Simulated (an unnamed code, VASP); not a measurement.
# Two plane-wave programs on WC

```
CELL_PARAMETERS angstrom
2.95117 0.00000 0.00000
-1.47559 2.55579 0.00000
0.00000 0.00000 2.87350
ATOMIC_POSITIONS crystal
W 0.00000 0.00000 0.00000
C 0.66667 0.33333 0.50000
```

Alike in both runs: functional r2SCAN; k mesh 13 × 13 × 12; occupations fermi-dirac, width 0.1 eV; no spin polarisation.

The unnamed code relaxed the structure, and its values are those at the end. VASP's run is a single point on that final structure, the one shown.

```csv
,VASP,unnamed code
version,VASP 6.6.1,unnamed code
potentials or method,"VASP PAW PBE potentials, release 64 (W_sv, C_h)",PAW plane waves
plane-wave cutoff (eV),1430,500
valence electrons in the cell,18,18
```

```tsv
	VASP	unnamed code	unnamed code less VASP
pressure (GPa)	-13.2	-14.6	-1.40
```

VASP's potentials were made for PBE, not for r2SCAN. The unnamed code's warnings: stress scf threshold loose.

Neither program's run includes spin-orbit coupling.

Cost of the runs:

- unnamed code: 11 s of wall time on 2 threads of an Arm Neoverse V1, started by `dft run input.yaml --threads 2 --pin off --max-ram 5632MiB --backend cpu --events-out ev --progress --plain --runs-dir out`.

Each run was timed once on a shared host, so it is rough. The unnamed code's time covers its whole relaxation. The unnamed code was a development build. These times show the scale of the cost.
